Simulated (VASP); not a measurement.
# HgTe (R3m) in VASP: notebook

HgTe is run at these levels: PBEsol; tasks: single point.

Program: VASP 6.6.1. These are calculated values, not measurements. Logs are shortened: lines on timing, memory, paths and dates and some standing lists are left out, and cuts for length are marked.

## 1. The cell of the first run

The structure is trigonal, space group R3m (No. 160). The conventional cell has a = 4.559 Å, b = 4.559 Å, c = 11.167 Å, α = 90.00°, β = 90.00°, γ = 120.00°. Within 3.6 Å of Hg (site symmetry 3m) lie 4 Te at 2.77 to 2.80 Å. Within 3.6 Å of Te (site symmetry 3m) lie 4 Hg at 2.77 to 2.80 Å.

## 2. Single point, PBEsol

The input, INCAR:

```
SYSTEM = HgTe
PREC = Accurate
ENCUT = 520
EDIFF = 1E-6
ISMEAR = 0
SIGMA = 0.15
LREAL = .FALSE.
LASPH = .TRUE.
NELM = 80
ALGO = Normal
ISIF = 2
LWAVE = .FALSE.
LCHARG = .TRUE.
GGA = PS
LELF = .TRUE.
LVHAR = .TRUE.
NBANDS = 16
```

The input, KPOINTS:

```
regular mesh
0
G
  14 14 14
  0 0 0
```

The input, POSCAR:

```
HgTe
1.0
    0.0000000000      3.2235000000      3.2235000000
    3.2235000000      0.0000000000      3.2235000000
    3.2235000000      3.2235000000      0.0000000000
Hg Te
1 1
Direct
   -0.0022388331     -0.0022388331     -0.0022388331
    0.7500000000      0.7500000000      0.7500000000
```

Potentials or basis: VASP PAW PBE potentials, release 64 (Hg, Te).

Started as:

```bash
> cat potpaw_PBE.64/Hg/POTCAR potpaw_PBE.64/Te/POTCAR > POTCAR
> mpirun -np 1 vasp_std > vasp.out
```

OUTCAR:

```text
SYSTEM = HgTe
   PREC = Accurate
   ENCUT = 520
   EDIFF = 1E-6
   ISMEAR = 0
   LREAL = .FALSE.
   LASPH = .TRUE.
   NELM = 80
   ISIF = 2
   GGA = PS

 ion  position               nearest neighbor table
   1  0.998  0.998  0.998-   2 2.77   2 2.80   2 2.80   2 2.80
   2  0.750  0.750  0.750-   1 2.77   1 2.80   1 2.80   1 2.80

  LATTYP: Found a face centered cubic cell.
 ALAT       =     6.4470000000

  Lattice vectors:

 A1 = (   0.0000000000,   3.2235000000,   3.2235000000)
 A2 = (   3.2235000000,   0.0000000000,   3.2235000000)
 A3 = (   3.2235000000,   3.2235000000,   0.0000000000)

Analysis of symmetry for initial positions (statically):
=====================================================================
 Subroutine PRICEL returns:
 Original cell was already a primitive cell.

 Routine SETGRP: Setting up the symmetry group for a
 face centered cubic supercell.

 Subroutine GETGRP returns: Found  6 space group operations
 (whereof  6 operations were pure point group operations)
 out of a pool of 48 trial point group operations.

The static configuration has the point symmetry C_3v.

Analysis of symmetry for dynamics (positions and initial velocities):
=====================================================================
 Subroutine PRICEL returns:
 Original cell was already a primitive cell.

 Routine SETGRP: Setting up the symmetry group for a
 face centered cubic supercell.

 Subroutine GETGRP returns: Found  6 space group operations
 (whereof  6 operations were pure point group operations)
 out of a pool of 48 trial point group operations.

The dynamic configuration has the point symmetry C_3v.

 Subroutine INISYM returns: Found  6 space group operations
 (whereof  6 operations are pure point group operations),
 and found     1 'primitive' translations

----------------------------------------------------------------------------------------

                                     Primitive cell

  volume of cell :      66.9905

  direct lattice vectors                    reciprocal lattice vectors
     0.000000000  3.223500000  3.223500000    -0.155110904  0.155110904  0.155110904
     3.223500000  0.000000000  3.223500000     0.155110904 -0.155110904  0.155110904
     3.223500000  3.223500000  0.000000000     0.155110904  0.155110904 -0.155110904

  length of vectors
     4.558717418  4.558717418  4.558717418     0.268659967  0.268659967  0.268659967

  position of ions in fractional coordinates (direct lattice)
[... 79 lines left out ...]
   EDIFF  = 0.1E-05   stopping-criterion for ELM
   LREAL  =      F    real-space projection
   EDIFFG = 0.1E-04   stopping-criterion for IOM
   NSW    =      0    number of steps for IOM
   IBRION =     -1    ionic relax: 0-MD 1-quasi-New 2-CG
   NFREE  =      0    steps in history (QN), initial steepest desc. (CG)
   ISIF   =      2    stress and relaxation
   ISYM   =      2    0-nonsym 1-usesym 2-fastsym
   POTIM  = 0.5000    time-step for ionic-motion
   TEBEG  =    0.0;   TEEND  =   0.0 temperature during run
   PSTRESS=    0.0 pullay stress
   NELECT =      18.0000    total number of electrons
   NUPDOWN=      -1.0000    fix difference up-down
   EMIN   =  10.00;   EMAX   =-10.00  energy-range for DOS
   EFERMI =   0.00;   METHOD = LEGACY
   ISMEAR =     0;   SIGMA  =   0.15  broadening in eV -4-tet -1-fermi 0-gaus
   EFERMI_NEDOS =   21; number of points for ismear=-14 and -15
   IALGO  =     38    algorithm
   IMIX   =      4    mixing-type and parameters
     AMIX     =   0.40;   BMIX     =  1.00
     AMIX_MAG =   1.60;   BMIX_MAG =  1.00
  volume/ion in A,a.u.               =      33.50       226.04
  Fermi-wavevector in a.u.,A,eV,Ry     =   1.056399  1.996305 15.183815  1.115979
  Thomas-Fermi vector in A             =   2.191633
   LORBIT       =      0    0 simple, 1 ext, 2 COOP (PROOUT), +10 PAW based schemes
   GGA     = PS    functional components
   LHFCALC =     F    Hartree Fock is set to
   AEXX    =    0.0000 exact exchange contribution
   IVDW    =     0    specifies the selected vdW correction
   LEPSILON=     F    determine dielectric tensor
   LRPA    =     F    only Hartree local field effects (RPA)
 non-spin polarized calculation
 Gauss-broadening in eV      SIGMA  =   0.15
  energy-cutoff  :      520.00
  volume of cell :       66.99
 maximum number of plane-waves:      1829
 NGX is ok and might be reduce to    36

 number of electron      18.0000000 magnetization

 Free energy of the ion-electron system (eV)
  ---------------------------------------------------
  ext. energy  EPLUGINS =         0.00000000
  ---------------------------------------------------
  free energy    TOTEN  =        -4.36653526 eV

  energy without entropy =       -4.36630942  energy(sigma->0) =       -4.36642234

 E-fermi :   3.1683     XC(G=0):  -8.9740

 val. band max:        3.0432677047   @ k =   0.0000   0.0000   0.0000
 cond. band min:       3.3838201279   @ k =   0.0714   0.0000   0.0000
 fundamental gap:      0.3405524232
 Fermi energy:         3.1683142026

 k-point     1 :       0.0000    0.0000    0.0000
  band No.  band energies     occupation
      1      -9.0466      2.00000
      2      -4.3831      2.00000
      3      -4.3445      2.00000
      4      -4.3445      2.00000
      5      -3.8113      2.00000
      6      -3.8113      2.00000
[... 433 lines left out ...]
      3      -4.2583      2.00000
      4      -4.1693      2.00000
      5      -3.8227      2.00000
      6      -3.7956      2.00000
[... 8 lines left out ...]
     15      11.3663      0.00000
     16      12.0159      0.00000

 [... further k-points ...]

------------------------ aborting loop because EDIFF is reached ----------------------------------------

  FORCE on cell =-STRESS in cart. coord.  units (eV):
  Direction    XX          YY          ZZ          XY          YZ          ZX
  --------------------------------------------------------------------------------------
  -------------------------------------------------------------------------------------
  Total        0.6034499      0.6034499      0.6034499      0.0913980      0.0913980      0.0913980
  in kB       14.4324069     14.4324069     14.4324069      2.1859189      2.1859189      2.1859189
  external PRESSURE =      14.4324069 kB  Pullay stress =       0.0000000 kB

 VOLUME and BASIS-vectors are now :
 -----------------------------------------------------------------------------
  energy-cutoff  :      520.00
  volume of cell :       66.99
      direct lattice vectors                 reciprocal lattice vectors
     0.000000000  3.223500000  3.223500000    -0.155110904  0.155110904  0.155110904
     3.223500000  0.000000000  3.223500000     0.155110904 -0.155110904  0.155110904
     3.223500000  3.223500000  0.000000000     0.155110904  0.155110904 -0.155110904

 POSITION                                       TOTAL-FORCE (eV/Angst)
 -----------------------------------------------------------------------------------
      6.43257      6.43257      6.43257         0.061204      0.061204      0.061204
      4.83525      4.83525      4.83525        -0.061204     -0.061204     -0.061204
 -----------------------------------------------------------------------------------
    total drift:                               -0.000002     -0.000002     -0.000002

  FREE ENERGIE OF THE ION-ELECTRON SYSTEM (eV)
  ---------------------------------------------------
  free  energy   TOTEN  =        -4.3665352555 eV

  energy  without entropy=       -4.3663094237  energy(sigma->0) =       -4.36642234
```

OSZICAR:

```text
N       E                     dE             d eps       ncg     rms          rms(c)
DAV:   1     0.104716485667E+03    0.10472E+03   -0.80150E+03  9240   0.974E+02
DAV:   2    -0.943356032176E+00   -0.10566E+03   -0.98484E+02 10728   0.228E+02
DAV:   3    -0.457091031283E+01   -0.36276E+01   -0.36187E+01 11480   0.437E+01
DAV:   4    -0.460422623797E+01   -0.33316E-01   -0.33314E-01 13344   0.379E+00
DAV:   5    -0.460434428370E+01   -0.11805E-03   -0.11804E-03 12288   0.191E-01    0.781E+00
DAV:   6    -0.437966070954E+01    0.22468E+00   -0.44254E-01 10920   0.921E+00    0.622E+00
DAV:   7    -0.436877545985E+01    0.10885E-01   -0.10096E-01 10928   0.220E+00    0.228E+00
DAV:   8    -0.436676036000E+01    0.20151E-02   -0.10684E-02 10200   0.120E+00    0.576E-01
DAV:   9    -0.436652188458E+01    0.23848E-03   -0.69690E-04 12112   0.306E-01    0.120E-01
DAV:  10    -0.436652972335E+01   -0.78388E-05   -0.75903E-05 11456   0.795E-02    0.500E-02
DAV:  11    -0.436653661645E+01   -0.68931E-05   -0.20268E-05 11616   0.365E-02    0.303E-02
DAV:  12    -0.436653527451E+01    0.13419E-05   -0.33126E-06 10136   0.156E-02    0.152E-02
DAV:  13    -0.436653525548E+01    0.19030E-07   -0.28807E-07  5272   0.311E-03
   1 F= -.43665353E+01 E0= -.43664223E+01  d E =-.225832E-03
```

stdout:

```text
POSCAR found type information on POSCAR HgTe
 POSCAR found :  2 types and       2 ions
 scaLAPACK will be used
 -----------------------------------------------------------------------------
|                                                                             |
|                                                                             |
|     You enforced a specific xc type in the INCAR file but a different       |
|     I HOPE YOU KNOW WHAT YOU ARE DOING!                                     |
|                                                                             |
 -----------------------------------------------------------------------------

 LDA part: xc-table for (Slater+PW92), standard interpolation
 POSCAR, INCAR and KPOINTS ok, starting setup
 FFT: planning ... GRIDC
 FFT: planning ... GRID_SOFT
 FFT: planning ... GRID
 WAVECAR not read
 entering main loop
```

It took 3 min on 1 thread of AMD EPYC 9R45 (Zen 5), shared host; peak memory 0.42 GiB.

What came out:

```yaml
Free_energy: -4.3665 eV
Pressure: 1.4 GPa
Largest_force: 0.106 eV/Å
Band_gap_on_the_k_mesh: zero (filled and empty bands touch)
```

Forces in eV/Å, atoms in the order of the input:
```
Hg   0.061  0.061  0.061
Te  -0.061 -0.061 -0.061
```

Stress tensor (GPa, compression positive):
```
1.44 0.22 0.22
0.22 1.44 0.22
0.22 0.22 1.44
```

Caveat: the cell differs from its parent crystal (all Hg atoms moved +0.025 Å, as atom 1 towards its neighbour atom 2 (Te) at 2.792 Å); semilocal functionals underestimate gaps, and a narrow one can read as zero; the PAW data sets were made with another functional, which shifts forces and pressure a little; spin-orbit coupling is left out, which moves the levels of the heavy elements.

## 3. Single point, PBEsol

The input, INCAR:

```
  PREC = Accurate
  ENCUT = 520
  EDIFF = 1E-6
  ISMEAR = 0
  SIGMA = 0.15
  LREAL = F
  LASPH = T
  NELM = 60
  ALGO = Normal
  ISIF = 2
  LWAVE = F
  LCHARG = F
  GGA = PS
  NBANDS = 16
```

The input, KPOINTS:

```
regular mesh
0
Gamma
  14 14 14
```

Changes to POSCAR since step 2:

```diff
@@ -8,3 +8,3 @@
 Direct
-   -0.0022388331     -0.0022388331     -0.0022388331
+   -0.0089553322     -0.0089553322     -0.0089553322
     0.7500000000      0.7500000000      0.7500000000
```

Potentials or basis: VASP PAW PBE potentials, release 64 (Hg, Te).

Started as:

```bash
> cat potpaw_PBE.64/Hg/POTCAR potpaw_PBE.64/Te/POTCAR > POTCAR
> mpirun -np 1 vasp_std > vasp.out
```

OUTCAR:

```text
PREC = Accurate
   ENCUT = 520
   EDIFF = 1E-6
   ISMEAR = 0
   LREAL = F
   LASPH = T
   NELM = 60
   ISIF = 2
   GGA = PS

 ion  position               nearest neighbor table
   1  0.991  0.991  0.991-   2 2.69   2 2.83   2 2.83   2 2.83
   2  0.750  0.750  0.750-   1 2.69   1 2.83   1 2.83   1 2.83

  LATTYP: Found a face centered cubic cell.
 ALAT       =     6.4470000000

  Lattice vectors:

 A1 = (   0.0000000000,   3.2235000000,   3.2235000000)
[... 643 lines left out ...]
------------------------ aborting loop because EDIFF is reached ----------------------------------------

  FORCE on cell =-STRESS in cart. coord.  units (eV):
  Direction    XX          YY          ZZ          XY          YZ          ZX
  --------------------------------------------------------------------------------------
  -------------------------------------------------------------------------------------
  Total        0.6851563      0.6851563      0.6851563      0.4249606      0.4249606      0.4249606
  in kB       16.3865389     16.3865389     16.3865389     10.1635681     10.1635681     10.1635681
  external PRESSURE =      16.3865389 kB  Pullay stress =       0.0000000 kB

 VOLUME and BASIS-vectors are now :
 -----------------------------------------------------------------------------
  energy-cutoff  :      520.00
  volume of cell :       66.99
      direct lattice vectors                 reciprocal lattice vectors
     0.000000000  3.223500000  3.223500000    -0.155110904  0.155110904  0.155110904
     3.223500000  0.000000000  3.223500000     0.155110904 -0.155110904  0.155110904
     3.223500000  3.223500000  0.000000000     0.155110904  0.155110904 -0.155110904

 POSITION                                       TOTAL-FORCE (eV/Angst)
 -----------------------------------------------------------------------------------
      6.38926      6.38926      6.38926         0.292758      0.292758      0.292758
      4.83525      4.83525      4.83525        -0.292758     -0.292758     -0.292758
 -----------------------------------------------------------------------------------
    total drift:                                0.000022      0.000022      0.000022

  FREE ENERGIE OF THE ION-ELECTRON SYSTEM (eV)
  ---------------------------------------------------
  free  energy   TOTEN  =        -4.3443918647 eV

  energy  without entropy=       -4.3441787230  energy(sigma->0) =       -4.34428529
```

OSZICAR:

```text
N       E                     dE             d eps       ncg     rms          rms(c)
DAV:   1     0.104749858419E+03    0.10475E+03   -0.80094E+03  9232   0.974E+02
DAV:   2    -0.912335936177E+00   -0.10566E+03   -0.98590E+02 10744   0.228E+02
DAV:   3    -0.455280960955E+01   -0.36405E+01   -0.36313E+01 11424   0.437E+01
DAV:   4    -0.458629745710E+01   -0.33488E-01   -0.33486E-01 13568   0.381E+00
DAV:   5    -0.458641446805E+01   -0.11701E-03   -0.11701E-03 12048   0.191E-01    0.788E+00
DAV:   6    -0.435790044519E+01    0.22851E+00   -0.44938E-01 10920   0.926E+00    0.626E+00
DAV:   7    -0.434667774089E+01    0.11223E-01   -0.10290E-01 10984   0.221E+00    0.229E+00
DAV:   8    -0.434461840140E+01    0.20593E-02   -0.10929E-02 10152   0.121E+00    0.575E-01
DAV:   9    -0.434437827018E+01    0.24013E-03   -0.71854E-04 12192   0.311E-01    0.122E-01
DAV:  10    -0.434438614035E+01   -0.78702E-05   -0.78215E-05 11536   0.806E-02    0.510E-02
DAV:  11    -0.434439320424E+01   -0.70639E-05   -0.20895E-05 11632   0.368E-02    0.297E-02
DAV:  12    -0.434439189791E+01    0.13063E-05   -0.32556E-06  9968   0.151E-02    0.157E-02
DAV:  13    -0.434439186472E+01    0.33196E-07   -0.30291E-07  5232   0.309E-03
   1 F= -.43443919E+01 E0= -.43442853E+01  d E =-.213142E-03
```

Wall time 2.6 min (1 thread of AMD EPYC 9R45 (Zen 5), shared host); peak memory 0.42 GiB.

What came out:

```
Free energy            : -4.3444 eV
Pressure               : 1.6 GPa
Largest force          : 0.507 eV/Å
Band gap on the k mesh : zero (filled and empty bands touch)
```

Forces on the atoms (eV/Å):
```
Hg   0.293  0.293  0.293
Te  -0.293 -0.293 -0.293
```

Caveat: the cell differs from its parent crystal (all Hg atoms moved +0.100 Å, as atom 1 towards its neighbour atom 2 (Te) at 2.792 Å); semilocal functionals underestimate gaps, and a narrow one can read as zero; the PAW data sets were made with another functional, which shifts forces and pressure a little; spin-orbit coupling is left out, which moves the levels of the heavy elements.

## 4. Single point, PBEsol

The input, INCAR:

```
SYSTEM = HgTe
PREC     = Accurate       ! precision mode
ENCUT    = 520            ! plane-wave cutoff, eV
EDIFF    = 1E-6           ! SCF threshold, eV
ISMEAR   = 0              ! smearing method
SIGMA    = 0.15           ! smearing width, eV
LREAL    = .FALSE.        ! projectors in reciprocal space
LASPH    = .TRUE.         ! aspherical terms in the spheres
NELM     = 100            ! most SCF steps
ALGO     = Normal         ! electronic algorithm
ISIF     = 2              ! what is computed and relaxed
LWAVE    = .FALSE.        ! write WAVECAR
LCHARG   = .FALSE.        ! write CHGCAR
GGA      = PS             ! functional
NBANDS   = 16             ! bands
```

The input, KPOINTS:

```
regular mesh
0
G
  14 14 14
  0 0 0
```

Changes to POSCAR since step 3:

```diff
@@ -8,3 +8,3 @@
 Direct
-   -0.0089553322     -0.0089553322     -0.0089553322
+    0.0067164992      0.0067164992      0.0067164992
     0.7500000000      0.7500000000      0.7500000000
```

Started as:

```bash
> cat potpaw_PBE.64/Hg/POTCAR potpaw_PBE.64/Te/POTCAR > POTCAR
> mpirun -np 1 vasp_std > vasp.out
```

Wall time 2.7 min (1 thread of AMD EPYC 9R45 (Zen 5), shared host); peak memory 0.42 GiB.

It converged, with:

```
Free energy            : -4.3578 eV
Pressure               : 1.5 GPa
Largest force          : 0.253 eV/Å
Band gap on the k mesh : 0.06 eV
```

Forces in eV/Å, atoms in the order of the input:
```
Hg  -0.146 -0.146 -0.146
Te   0.146  0.146  0.146
```

Stress tensor (GPa, compression positive):
```
 1.52 -0.54 -0.54
-0.54  1.52 -0.54
-0.54 -0.54  1.52
```

Levels at points of the mesh, in eV from the valence-band top:
```
           k point  band 6  band 7  band 8  band 9  band 10  band 11  band 12  band 13
(0.00, 0.00, 0.00)   -6.83   -0.77    0.00    0.00     0.06     4.15     4.22     4.22
(0.50, 0.00, 0.00)   -6.54   -5.63   -1.11   -0.91     0.72     4.84     5.19     6.77
(0.50, 0.50, 0.50)   -6.47   -5.38   -0.93   -0.93     0.50     4.94     4.94     6.65
(0.50, 0.50, 0.00)   -6.38   -5.49   -2.31   -2.29     1.84     2.39     8.15     8.82
```

Caveat: the cell differs from its parent crystal (all Hg atoms moved -0.075 Å, as atom 1 towards its neighbour atom 2 (Te) at 2.792 Å); the smearing spreads over this small gap; the PAW data sets were made with another functional, which shifts forces and pressure a little; spin-orbit coupling is left out, which moves the levels of the heavy elements. A k mesh can miss the band edges.

## 5. Overview

```tsv
cell	gap on the mesh (eV)	pressure (GPa)	largest force (eV/Å)
as given, atomic positions A	none	1.4	0.11
as given, atomic positions B	none	1.6	0.51
as given, atomic positions C	0.06	1.5	0.25
```

Alike in all rows: task single point; level PBEsol; potentials or basis VASP PAW PBE potentials, release 64 (Hg, Te); no spin polarisation; k mesh 14 × 14 × 14; cutoff (eV) 520; smearing gaussian 0.15 eV.

Caveats: the PAW data sets were made with another functional, which shifts forces and pressure a little; spin-orbit coupling is left out, which moves the levels of the heavy elements; semilocal functionals underestimate gaps, and a narrow one can read as zero (at least some runs); the smearing spreads over this small gap (at least some runs).

Total energies depend on the potentials used, so only differences within one code and one set of settings carry meaning.

The gap in the log of VASP goes by the Fermi energy; the results here count the filled bands.